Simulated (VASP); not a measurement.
## C: single point with PBEsol+D3(BJ)

System: C, a slab with vacuum.

```
CELL_PARAMETERS angstrom
2.45837 0.00000 0.00000
-1.22919 2.12901 0.00000
0.00000 0.00000 20.95261
ATOMIC_POSITIONS crystal
C 0.33333 0.66667 0.67314
C 0.00000 0.00000 0.67320
```

```json
{"Program": "VASP 6.6.1", "Task": "single point", "Functional": "PBEsol", "Dispersion": "D3(BJ)", "Potentials or basis": "VASP PAW PBE potentials, release 64 (C)", "Cutoff": "520 eV", "k mesh": "15 × 15 × 1", "Occupations": "gaussian, width 0.04 eV", "Spin": "no spin polarisation", "Dipole correction": "yes", "Further INCAR settings": "ALGO = Normal; EDIFF = 1e-06; NBANDS = 11; NELMDL = -8"}
```

| Quantity | Value |
| --- | --- |
| Largest force | 0.022 eV/Å |
| Band gap on the k mesh | zero (filled and empty bands touch) |
| Dispersion energy per atom | -0.049 eV |

Forces on the atoms (eV/Å):
```
C    0.000  0.000  0.022
C    0.000  0.000 -0.022
```

Levels at points of the mesh, in eV from the Fermi level:
```tsv
k point	band 1	band 2	band 3	band 4	band 5	band 6	band 7	band 8	band 9
(0.00, 0.00, 0.00)	-19.56	-7.71	-3.00	-3.00	3.38	4.18	4.35	5.27	5.65
```

It took 45 s on 1 thread of Intel Xeon 8481C, with other jobs on the host, peak memory 0.22 GiB.

Caveat: the PAW data sets were made with another functional, which shifts forces and pressure a little.
